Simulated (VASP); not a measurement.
# BePd in VASP: further runs, part 2 of 2

VASP 6.6.1.

### Step 4. Electric field gradients, LDA (equal xx and yy strain of -2 %)

INCAR reads:

```
PREC = Accurate ; ENCUT = 520
EDIFF = 1E-8 ; ISMEAR = -1
SIGMA = 0.08 ; LREAL = False
LASPH = True ; NELM = 120
ALGO = Normal ; ISIF = 2
LWAVE = False ; LCHARG = False
LEFG = True ; NBANDS = 13
GGA_COMPAT = False
```

KPOINTS reads:

```
Automatic mesh
0
Gamma
  12 12 12
```

POSCAR reads:

```
BePd
1.0
    2.7567400000      0.0000000000      0.0000000000
    0.0000000000      2.7567400000      0.0000000000
    0.0000000000      0.0000000000      2.8130000000
Be Pd
1 1
Direct
    0.0000000000      0.0000000000      0.0000000000
    0.5000000000      0.5000000000      0.5000000000
```

Potentials or basis: VASP PAW LDA potentials, release 64 (Be, Pd).

On the command line:

```sh
cat potpaw_LDA.64/Be/POTCAR potpaw_LDA.64/Pd/POTCAR > POTCAR
mpirun -np 1 vasp_std > vasp.out
```

OUTCAR:

```text
PREC = Accurate
   ENCUT = 520
   EDIFF = 1E-8
   ISMEAR = -1
   LREAL = False
   LASPH = True
   NELM = 120
   ISIF = 2

 ion  position               nearest neighbor table
   1  0.000  0.000  0.000-   2 2.40   2 2.40   2 2.40   2 2.40   2 2.40   2 2.40   2 2.40   2 2.40

   2  0.500  0.500  0.500-   1 2.40   1 2.40   1 2.40   1 2.40   1 2.40   1 2.40   1 2.40   1 2.40

  LATTYP: Found a simple tetragonal cell.
 ALAT       =     2.7567400000
 C/A-ratio  =     1.0204081633

  Lattice vectors:

 A1 = (   2.7567400000,   0.0000000000,   0.0000000000)
 A2 = (   0.0000000000,   2.7567400000,   0.0000000000)
 A3 = (   0.0000000000,   0.0000000000,   2.8130000000)

Analysis of symmetry for initial positions (statically):
=====================================================================
 Subroutine PRICEL returns:
 Original cell was already a primitive cell.

 Routine SETGRP: Setting up the symmetry group for a
 simple tetragonal supercell.

[... 574 lines left out ...]
     2.756740000  0.000000000  0.000000000     0.362747303  0.000000000  0.000000000
     0.000000000  2.756740000  0.000000000     0.000000000  0.362747303  0.000000000
     0.000000000  0.000000000  2.813000000     0.000000000  0.000000000  0.355492357

 POSITION                                       TOTAL-FORCE (eV/Angst)
 -----------------------------------------------------------------------------------
      0.00000      0.00000      0.00000         0.000000      0.000000      0.000000
      1.37837      1.37837      1.40650         0.000000      0.000000      0.000000
 -----------------------------------------------------------------------------------
    total drift:                                0.000000     -0.000000     -0.000000

  FREE ENERGIE OF THE ION-ELECTRON SYSTEM (eV)
  ---------------------------------------------------
  free  energy   TOTEN  =       -11.9581196965 eV

  energy  without entropy=      -11.9416748625  energy(sigma->0) =      -11.94989728

 Electric field gradients (V/A^2)
---------------------------------------------------------------------
 ion       V_xx      V_yy      V_zz      V_xy      V_xz      V_yz
---------------------------------------------------------------------
   1       0.138     0.138    -0.276    -0.000     0.000    -0.000
   2      -5.692    -5.692    11.384     0.000     0.000     0.000
---------------------------------------------------------------------

 Electric field gradients after diagonalization (V/A^2)
 (convention: |V_zz| > |V_xx| > |V_yy|)
----------------------------------------------------------------------
 ion       V_xx      V_yy      V_zz     asymmetry (V_yy - V_xx)/ V_zz
----------------------------------------------------------------------
   1       0.138     0.138    -0.276       0.000
   2      -5.692    -5.692    11.384       0.000
----------------------------------------------------------------------

           NMR quadrupolar parameters

 Cq : quadrupolar parameter    Cq=e*Q*V_zz/h
 eta: asymmetry parameters     (V_yy - V_xx)/ V_zz
 Q  : nuclear electric quadrupole moment in mb (millibarn)
----------------------------------------------------------------------
 ion       Cq(MHz)       eta       Q (mb)
----------------------------------------------------------------------
   1      -0.001       0.000       1.000
   2       0.028       0.000       1.000
----------------------------------------------------------------------
```

It took 46 s on 1 thread of Intel Xeon 8481C, shared host; peak memory 0.18 GiB.

What came out:

| Quantity | Value |
| --- | --- |
| Free energy | -11.9581 eV |
| Pressure | 0.2 GPa |
| Band gap on the k mesh | zero (bands 6 and 7 overlap by 6.31 eV) |
| Largest electric field gradient by atom | Be -0.3; Pd +11.4 V/Å² |

Stress tensor (GPa, compression positive):
```
 0.58  0.00  0.00
 0.00  0.58  0.00
 0.00  0.00 -0.55
```

Electric field gradients, principal values (V/Å²):
```csv
atom,least,middle,greatest (by size)
1 Be,0.138,0.138,-0.276
2 Pd,-5.692,-5.692,11.384
```

Caveat: the cell differs from its parent crystal (equal xx and yy strain of -2 %); without QUAD_EFG the Cq values of the log hold for a quadrupole moment of 1 mb, not for the nuclei.

### Step 5. Electric field gradients, LDA (equal xy, yz and zx shear strains of -1 %)

INCAR reads:

```
SYSTEM = BePd
ALGO = Normal
EDIFF = 1E-8
ENCUT = 520
GGA_COMPAT = .FALSE.
ISIF = 2
ISMEAR = -1
LASPH = .TRUE.
LCHARG = .FALSE.
LEFG = .TRUE.
LREAL = .FALSE.
LWAVE = .FALSE.
NBANDS = 13
NELM = 120
PREC = Accurate
SIGMA = 0.08
```

KPOINTS reads:

```
k-points
0
G
  12 12 12
  0 0 0
```

POSCAR reads:

```
BePd
1.0
    2.8130000000     -0.0140650000     -0.0140650000
   -0.0140650000      2.8130000000     -0.0140650000
   -0.0140650000     -0.0140650000      2.8130000000
Be Pd
1 1
Direct
    0.0000000000      0.0000000000      0.0000000000
    0.5000000000      0.5000000000      0.5000000000
```

Potentials or basis: VASP PAW LDA potentials, release 64 (Be, Pd).

On the command line:

```sh
cat potpaw_LDA.64/Be/POTCAR potpaw_LDA.64/Pd/POTCAR > POTCAR
mpirun -np 1 vasp_std > vasp.out
```

OUTCAR:

```text
SYSTEM = BePd
   EDIFF = 1E-8
   ENCUT = 520
   ISIF = 2
   ISMEAR = -1
   LASPH = .TRUE.
   LREAL = .FALSE.
   NELM = 120
   PREC = Accurate

 ion  position               nearest neighbor table
   1  0.000  0.000  0.000-   2 2.41   2 2.41   2 2.44   2 2.44   2 2.44   2 2.44   2 2.44   2 2.44

   2  0.500  0.500  0.500-   1 2.41   1 2.41   1 2.44   1 2.44   1 2.44   1 2.44   1 2.44   1 2.44

  LATTYP: Found a trigonal (rhomboedric) cell.
 ALAT       =     2.8130703241
 COS(alpha) =    -0.0099745013

  Lattice vectors:

 A1 = (   2.8130000000,  -0.0140650000,  -0.0140650000)
 A2 = (  -0.0140650000,   2.8130000000,  -0.0140650000)
 A3 = (  -0.0140650000,  -0.0140650000,   2.8130000000)
[... 597 lines left out ...]

  energy  without entropy=      -11.9200139691  energy(sigma->0) =      -11.92873517

 Electric field gradients (V/A^2)
---------------------------------------------------------------------
 ion       V_xx      V_yy      V_zz      V_xy      V_xz      V_yz
---------------------------------------------------------------------
   1      -0.000     0.000     0.000    -0.121    -0.121    -0.121
   2      -0.000    -0.000     0.000     1.047     1.047     1.047
---------------------------------------------------------------------

 Electric field gradients after diagonalization (V/A^2)
 (convention: |V_zz| > |V_xx| > |V_yy|)
----------------------------------------------------------------------
 ion       V_xx      V_yy      V_zz     asymmetry (V_yy - V_xx)/ V_zz
----------------------------------------------------------------------
   1       0.121     0.121    -0.243       0.000
   2      -1.047    -1.047     2.094       0.000
----------------------------------------------------------------------

           NMR quadrupolar parameters

 Cq : quadrupolar parameter    Cq=e*Q*V_zz/h
 eta: asymmetry parameters     (V_yy - V_xx)/ V_zz
 Q  : nuclear electric quadrupole moment in mb (millibarn)
----------------------------------------------------------------------
 ion       Cq(MHz)       eta       Q (mb)
----------------------------------------------------------------------
   1      -0.001       0.000       1.000
   2       0.005       0.000       1.000
----------------------------------------------------------------------
```

OSZICAR:

```text
N       E                     dE             d eps       ncg     rms          rms(c)
DAV:   1     0.456070821652E+02    0.45607E+02   -0.63770E+03  4978   0.888E+02
DAV:   2    -0.118964502290E+02   -0.57504E+02   -0.53794E+02  5804   0.181E+02
DAV:   3    -0.128858620213E+02   -0.98941E+00   -0.98749E+00  5949   0.243E+01
DAV:   4    -0.128903489143E+02   -0.44869E-02   -0.44865E-02  5865   0.179E+00
DAV:   5    -0.128904083537E+02   -0.59439E-04   -0.59441E-04  6079   0.212E-01    0.101E+01
DAV:   6    -0.120723039774E+02    0.81810E+00   -0.75872E+00  5614   0.203E+01    0.331E+00
DAV:   7    -0.119561119083E+02    0.11619E+00   -0.60596E-01  5564   0.631E+00    0.178E+00
DAV:   8    -0.119389518886E+02    0.17160E-01   -0.59341E-03  5784   0.523E-01    0.485E-01
DAV:   9    -0.119374457467E+02    0.15061E-02   -0.72358E-04  6132   0.146E-01    0.270E-02
DAV:  10    -0.119374577035E+02   -0.11957E-04   -0.12060E-05  6009   0.290E-02    0.171E-02
DAV:  11    -0.119374563762E+02    0.13273E-05   -0.10521E-06  6150   0.648E-03    0.943E-04
DAV:  12    -0.119374563644E+02    0.11836E-07   -0.33463E-08  6027   0.135E-03    0.930E-04
DAV:  13    -0.119374563620E+02    0.23913E-08   -0.28661E-09  3357   0.377E-04
   1 F= -.11937456E+02 E0= -.11928735E+02  d E =-.174424E-01
```

stdout:

```text
POSCAR found type information on POSCAR BePd
 POSCAR found :  2 types and       2 ions
 scaLAPACK will be used
 LDA part: xc-table for (Slater(with rela. corr.)+CA(PZ))
 , standard interpolation
 POSCAR, INCAR and KPOINTS ok, starting setup
 FFT: planning ... GRIDC
 FFT: planning ... GRID_SOFT
 FFT: planning ... GRID
 WAVECAR not read
 entering main loop
ion   1

ion   2
```

Wall time 39 s (1 thread of Intel Xeon (Emerald Rapids), shared host); peak memory 0.17 GiB.

What came out:

```
Free energy                             : -11.9375 eV
Pressure                                : -7.3 GPa
Band gap on the k mesh                  : zero (bands 6 and 7 overlap by 6.05 eV)
Largest electric field gradient by atom : Be -0.2; Pd +2.1 V/Å²
```

Stress tensor (GPa, compression positive):
```
-7.34  0.71  0.71
 0.71 -7.34  0.71
 0.71  0.71 -7.34
```

Levels at points of the mesh, in eV from the Fermi level:
| k point | band 3 | band 4 | band 5 | band 6 | band 7 | band 8 | band 9 | band 10 |
| --- | --- | --- | --- | --- | --- | --- | --- | --- |
| (0.00, 0.00, 0.00) | -5.61 | -2.36 | -2.31 | -2.31 | 5.24 | 5.32 | 5.32 | 14.40 |
| (0.50, 0.00, 0.00) | -4.63 | -3.92 | -3.85 | -2.19 | -0.02 | 10.05 | 10.13 | 11.49 |
| (0.50, 0.50, 0.00) | -3.35 | -3.34 | -1.92 | -1.79 | -1.29 | 5.42 | 6.13 | 8.64 |
| (0.50, 0.50, 0.50) | -6.39 | -1.21 | -1.21 | 4.76 | 5.48 | 5.48 | 5.80 | 6.66 |

Electric field gradients, principal values (V/Å²):
| atom | least | middle | greatest (by size) |
| --- | --- | --- | --- |
| 1 Be | 0.121 | 0.121 | -0.243 |
| 2 Pd | -1.047 | -1.047 | 2.094 |

Caveat: the cell differs from its parent crystal (equal xy, yz and zx shear strains of -1 %); the cell stands under tension; without QUAD_EFG the Cq values of the log hold for a quadrupole moment of 1 mb, not for the nuclei.

### Step 6. Electric field gradients, LDA (11.35 Å³/atom)

This run uses another cell than the first one, of 11.35 Å³/atom.

INCAR reads:

```
PREC     = Accurate       # precision mode
ENCUT    = 520            # plane-wave cutoff, eV
EDIFF    = 1E-8           # SCF threshold, eV
ISMEAR   = -1             # smearing method
SIGMA    = 0.08           # smearing width, eV
LREAL    = F              # projectors in reciprocal space
LASPH    = T              # aspherical terms in the spheres
NELM     = 120            # most SCF steps
ALGO     = Normal         # electronic algorithm
ISIF     = 2              # what is computed and relaxed
LWAVE    = F              # write WAVECAR
LCHARG   = F              # write CHGCAR
LEFG     = T            
NBANDS   = 13             # bands
GGA_COMPAT= F
```

KPOINTS reads:

```
Automatic mesh
0
Gamma
  12 12 12
```

POSCAR reads:

```
BePd
1.0
    2.8316296820      0.0000000000      0.0000000000
    0.0000000000      2.8316296820      0.0000000000
    0.0000000000      0.0000000000      2.8316296820
Be Pd
1 1
Direct
    0.0000000000      0.0000000000      0.0000000000
    0.5000000000      0.5000000000      0.5000000000
```

Potentials or basis: VASP PAW LDA potentials, release 64 (Be, Pd).

On the command line:

```sh
cat potpaw_LDA.64/Be/POTCAR potpaw_LDA.64/Pd/POTCAR > POTCAR
mpirun -np 1 vasp_std > vasp.out
```

OUTCAR:

```text
PREC = Accurate
   ENCUT = 520
   EDIFF = 1E-8
   ISMEAR = -1
   LREAL = F
   LASPH = T
   NELM = 120
   ISIF = 2

 ion  position               nearest neighbor table
   1  0.000  0.000  0.000-   2 2.45   2 2.45   2 2.45   2 2.45   2 2.45   2 2.45   2 2.45   2 2.45

   2  0.500  0.500  0.500-   1 2.45   1 2.45   1 2.45   1 2.45   1 2.45   1 2.45   1 2.45   1 2.45

  LATTYP: Found a simple cubic cell.
 ALAT       =     2.8316296820

  Lattice vectors:

 A1 = (   2.8316296820,   0.0000000000,   0.0000000000)
[... 596 lines left out ...]
  FREE ENERGIE OF THE ION-ELECTRON SYSTEM (eV)
  ---------------------------------------------------
  free  energy   TOTEN  =       -11.9139869676 eV

  energy  without entropy=      -11.8960714809  energy(sigma->0) =      -11.90502922

 Electric field gradients (V/A^2)
---------------------------------------------------------------------
 ion       V_xx      V_yy      V_zz      V_xy      V_xz      V_yz
---------------------------------------------------------------------
   1      -0.000    -0.000     0.000    -0.000    -0.000     0.000
   2      -0.000    -0.000     0.000     0.000    -0.000     0.000
---------------------------------------------------------------------

 Electric field gradients after diagonalization (V/A^2)
 (convention: |V_zz| > |V_xx| > |V_yy|)
----------------------------------------------------------------------
 ion       V_xx      V_yy      V_zz     asymmetry (V_yy - V_xx)/ V_zz
----------------------------------------------------------------------
   1      -0.000    -0.000     0.000       0.318
   2      -0.000     0.000    -0.000      -1.229
----------------------------------------------------------------------

           NMR quadrupolar parameters

 Cq : quadrupolar parameter    Cq=e*Q*V_zz/h
 eta: asymmetry parameters     (V_yy - V_xx)/ V_zz
 Q  : nuclear electric quadrupole moment in mb (millibarn)
----------------------------------------------------------------------
 ion       Cq(MHz)       eta       Q (mb)
----------------------------------------------------------------------
   1       0.000       0.318       1.000
   2      -0.000      -1.229       1.000
----------------------------------------------------------------------
```

OSZICAR:

```text
N       E                     dE             d eps       ncg     rms          rms(c)
DAV:   1     0.454206442252E+02    0.45421E+02   -0.62983E+03  2192   0.878E+02
DAV:   2    -0.118088317683E+02   -0.57229E+02   -0.53231E+02  2574   0.179E+02
DAV:   3    -0.128254350032E+02   -0.10166E+01   -0.10147E+01  2634   0.245E+01
DAV:   4    -0.128298941250E+02   -0.44591E-02   -0.44588E-02  2589   0.178E+00
DAV:   5    -0.128299533126E+02   -0.59188E-04   -0.59189E-04  2699   0.212E-01    0.969E+00
DAV:   6    -0.120526459087E+02    0.77731E+00   -0.75628E+00  2444   0.201E+01    0.327E+00
DAV:   7    -0.119314266748E+02    0.12122E+00   -0.63687E-01  2379   0.639E+00    0.169E+00
DAV:   8    -0.119154513165E+02    0.15975E-01   -0.55418E-03  2579   0.515E-01    0.472E-01
DAV:   9    -0.119139771072E+02    0.14742E-02   -0.75112E-04  2780   0.151E-01    0.257E-02
DAV:  10    -0.119139880217E+02   -0.10914E-04   -0.13031E-05  2674   0.311E-02    0.157E-02
DAV:  11    -0.119139869879E+02    0.10338E-05   -0.75768E-07  2736   0.566E-03    0.108E-03
DAV:  12    -0.119139869681E+02    0.19810E-07   -0.35539E-08  2571   0.126E-03    0.871E-04
DAV:  13    -0.119139869676E+02    0.49965E-09   -0.32262E-09  1467   0.438E-04
   1 F= -.11913987E+02 E0= -.11905029E+02  d E =-.179155E-01
```

stdout:

```text
POSCAR found type information on POSCAR BePd
 POSCAR found :  2 types and       2 ions
 scaLAPACK will be used
 LDA part: xc-table for (Slater(with rela. corr.)+CA(PZ))
 , standard interpolation
 POSCAR, INCAR and KPOINTS ok, starting setup
 FFT: planning ... GRIDC
 FFT: planning ... GRID_SOFT
 FFT: planning ... GRID
 WAVECAR not read
 entering main loop
ion   1

ion   2
```

Run time: 13 s. Hardware: 1 thread of Intel Xeon 8481C, shared host; peak memory 0.15 GiB.

Results:

```
Free energy                             : -11.9140 eV
Pressure                                : -10.6 GPa
Band gap on the k mesh                  : zero (bands 6 and 7 overlap by 5.98 eV)
Largest electric field gradient by atom : under 0.05 V/Å² on every atom
```

Caveat: the cell stands under tension.

### Step 7. Overview

```csv
cell,gap on the mesh (eV),pressure (GPa)
"a = 2.868 Å, 2 atoms",none,-15.9
"a = 2.813 Å, angles 89.4°, 2 atoms",none,-7.3
"a = 2.757, b = 2.757, c = 2.813 Å, 2 atoms",none,0.2
"a = 2.813 Å, angles 90.6°, 2 atoms",none,-7.3
"a = 2.832 Å, 2 atoms",none,-10.6
```

Alike in all rows: task electric field gradients; level LDA; potentials or basis VASP PAW LDA potentials, release 64 (Be, Pd); no spin polarisation; k mesh 12 × 12 × 12; cutoff (eV) 520; smearing fermi-dirac 0.08 eV.

Caveats: the cell stands under tension (at least some runs).

Absolute energies hang on the potentials; compare differences alone.
